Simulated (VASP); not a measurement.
Here is a VASP 6.6.1 calculation.

The input INCAR:

```
SYSTEM = Rb
  PREC = Accurate
  ENCUT = 520
  EDIFF = 1E-7
  ISMEAR = -1
  SIGMA = 0.1
  LREAL = .FALSE.
  LASPH = .TRUE.
  NELM = 100
  ALGO = Normal
  ISIF = 2
  LWAVE = .FALSE.
  LCHARG = .TRUE.
  GGA = RE
  LELF = .TRUE.
  LVHAR = .TRUE.
  NBANDS = 10
```

The input KPOINTS:

```
regular mesh
0
G
  13 13 13
  0 0 0
```

POSCAR

```
Rb
1.0
   -3.0307397694      3.0307397694      3.0307397694
    3.0307397694     -3.0307397694      3.0307397694
    3.0307397694      3.0307397694     -3.0307397694
Rb
1
Direct
    0.0000000000      0.0000000000      0.0000000000
```

Potentials or basis: VASP PAW PBE potentials, release 64 (Rb_sv).

Run with:

```sh
$ cat potpaw_PBE.64/Rb_sv/POTCAR > POTCAR
$ mpirun -np 1 vasp_std > vasp.out
```

Q: Predict the band gap on the k mesh.

A: Zero (an odd number of electrons rules out a gap without spin polarisation).

Q: What does it give for the pressure?

A: -0.2 GPa.

Caveat: the PAW data sets were made with another functional, which shifts forces and pressure a little.

Run time: the revPBE single point behind this took 24 s on one MPI rank of Intel Xeon 8481C. The host was shared with other jobs.
